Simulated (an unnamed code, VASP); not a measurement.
**AlCu3 in VASP and in the unnamed code**

File INCAR:

```
SYSTEM = AlCu3
PREC = Accurate ; ENCUT = 520
EDIFF = 1E-7 ; ISMEAR = 0
SIGMA = 0.05 ; LREAL = .FALSE.
LASPH = .TRUE. ; NELM = 100
ALGO = Fast ; ISIF = 2
LWAVE = .FALSE. ; LCHARG = .FALSE.
GGA = PS ; NBANDS = 46
```

File KPOINTS:

```
regular mesh
0
G
  8 8 8
  0 0 0
```

POSCAR

```
AlCu3
1.0
    4.1725144000      0.0000000000      0.0000000000
    0.0000000000      5.1070174600      0.0000000000
    0.0000000000      0.0000000000      4.5117153100
Al Cu
2 6
Direct
    0.0000000000      0.0000000000      0.6611100000
    0.5000000000      0.5000000000      0.3499722595
    0.0000000000      0.5000000000      0.6626749500
    0.5000000000      0.0000000000      0.3373250500
    0.0000000000      0.2509403100      0.1600646800
    0.0000000000      0.7490596900      0.1600646800
    0.5000000000      0.2490596900      0.8399353200
    0.5000000000      0.7509403100      0.8399353200
```

Input for the unnamed code:

```yaml
crystal:
  lattice:
    - [4.1725144, 0.0, 0.0]
    - [0.0, 5.10701746, 0.0]
    - [0.0, 0.0, 4.51171531]
  atoms:
    - { symbol: Al, position: [0.0, 0.0, 0.66111] }
    - { symbol: Al, position: [0.5, 0.5, 0.3499722595] }
    - { symbol: Cu, position: [0.0, 0.5, 0.66267495] }
    - { symbol: Cu, position: [0.5, 0.0, 0.33732505] }
    - { symbol: Cu, position: [0.0, 0.25094031, 0.16006468] }
    - { symbol: Cu, position: [0.0, 0.74905969, 0.16006468] }
    - { symbol: Cu, position: [0.5, 0.24905969, 0.83993532] }
    - { symbol: Cu, position: [0.5, 0.75094031, 0.83993532] }
basis:
  ecutwfc: 500
  fft_grid_basis: typed
kpoints:
  mp_grid: { grid: [8, 8, 8] }
hamiltonian:
  xc: pbesol
  pseudopotentials: { kind: paw }
scf:
  occupations: { method: gaussian, width: 0.05 }
output:
  forces: true
  stress: true
  eigenvalues: true
  bader: true
  write_density: true
  volumetric_format: npy
```

Alike in both runs: task single point; functional PBEsol; k mesh 8 × 8 × 8; occupations gaussian, width 0.05 eV; no spin polarisation.

```csv
,VASP,unnamed code
version,VASP 6.6.1,unnamed code
potentials or method,"VASP PAW PBE potentials, release 64 (Al, Cu), cutoff 520 eV","scalar-relativistic, plane waves, PAW"
valence electrons in the cell,72,120
```

The unnamed code gave:

* gap on the k mesh at the Fermi level (eV): none
* pressure (GPa): -0.9
* traceless stress, the component that is largest in VASP (GPa): 0.57
* rms of the force components (eV/Å): 0.090

Task: Which values does VASP return?

Result: gap on the k mesh at the Fermi level (eV): none; pressure (GPa): -0.2; traceless stress, the component that is largest in VASP (GPa): 0.58; rms of the force components (eV/Å): 0.091.

VASP's potentials were made for PBE, not for PBEsol. Atom by atom the forces differ by 0.001 eV/Å (rms over components). A gap of «none» marks a metal or a gap that the smearing closes. VASP's potentials hold 72 valence electrons a cell and the unnamed code's 120, so a difference there can come from the potentials and not from the codes.

How long it took:

- unnamed code: 149 s of wall time on 2 threads of an Arm Neoverse N1, started by `dft run input.yaml --threads 2 --pin off --max-ram 4096MiB --backend cpu --events-out ev --progress --plain --runs-dir out`.

Each run was timed once on a shared host, so it is rough. A run may also have computed things that aren't shown. The unnamed code was a development build.
